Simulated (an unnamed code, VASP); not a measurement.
# One calculation of GaN, two programs

The input INCAR:

```
PREC = Accurate ; ENCUT = 520
EDIFF = 1E-6 ; ISMEAR = 0
SIGMA = 0.05 ; LREAL = False
LASPH = True ; NELM = 80
ALGO = Normal ; ISIF = 2
LWAVE = False ; LCHARG = True
GGA = PE ; LELF = True
LVHAR = True ; NBANDS = 36
```

The input KPOINTS:

```
Automatic mesh
0
Gamma
  10 10 4
```

POSCAR

```
GaN
1.0
    2.2742384928     -2.2742384928      0.0000000000
    2.2742384928      0.0000000000     -2.2742384928
    8.7180658382      2.4636825592      2.4636825592
Ga N
3 3
Direct
    0.2742486100     -0.7257513900      0.7917000000
   -0.0868513900     -0.0868513900      0.4583666667
    0.5520486100      0.5520486100      0.1250333333
   -0.1354763900     -0.1354763900      0.8750333333
    0.5034236100     -0.4965763900      0.5417000000
    0.1423236100      0.1423236100      0.2083666667
```

Input for the unnamed code:

```yaml
crystal:
  lattice:
    - [2.2742384928, -2.2742384928, 0.0]
    - [2.2742384928, 0.0, -2.2742384928]
    - [8.7180658382, 2.4636825592, 2.4636825592]
  atoms:
    - { symbol: Ga, position: [0.27424861, -0.72575139, 0.7917] }
    - { symbol: Ga, position: [-0.08685139, -0.08685139, 0.4583666667] }
    - { symbol: Ga, position: [0.55204861, 0.55204861, 0.1250333333] }
    - { symbol: "N", position: [-0.13547639, -0.13547639, 0.8750333333] }
    - { symbol: "N", position: [0.50342361, -0.49657639, 0.5417] }
    - { symbol: "N", position: [0.14232361, 0.14232361, 0.2083666667] }
basis:
  ecutwfc: 420
kpoints:
  mp_grid: { grid: [10, 10, 4] }
hamiltonian:
  xc: pbe
scf:
  occupations: { method: gaussian, width: 0.05 }
output:
  forces: true
  stress: true
  eigenvalues: true
  write_density: true
  write_potential: true
  elf: true
  volumetric_format: npy
```

Alike in both runs: task single point; functional PBE; k mesh 10 × 10 × 4; occupations gaussian, width 0.05 eV; no spin polarisation.

|  | VASP | unnamed code |
| --- | --- | --- |
| version | VASP 6.6.1 | unnamed code |
| potentials or method | VASP PAW PBE potentials, release 64 (Ga_d, N), cutoff 520 eV | scalar-relativistic, plane waves, PAW |
| valence electrons in the cell | 54 | 54 |

|  | VASP | unnamed code | unnamed code less VASP |
| --- | --- | --- | --- |
| gap on the k mesh at the Fermi level (eV) | 1.35 | 1.35 | -0.004 |
| least direct gap on the mesh (eV) | 1.35 | 1.35 | -0.004 |
| pressure (GPa) | -0.4 | -0.5 | -0.15 |
| traceless stress, the component that is largest in VASP (GPa) | -3.22 | -3.22 | +0.006 |
| rms of the force components (eV/Å) | 0.233 | 0.235 | +0.0013 |

Atom by atom the forces differ by 0.002 eV/Å (rms over components). The functional is the same, so the differences come from potentials, cutoffs and numerics.

Cost of the runs:

- unnamed code: 12 s of wall time on 2 threads of an Arm Neoverse V2, started by `dft run input.yaml --threads 2 --pin off --max-ram 5120MiB --backend cpu --events-out ev --progress --plain --runs-dir out`.

Each time is that of a single run on a shared host, so it is rough. A time includes anything else that the run computed. The unnamed code was a development build. These times show the scale of the cost.
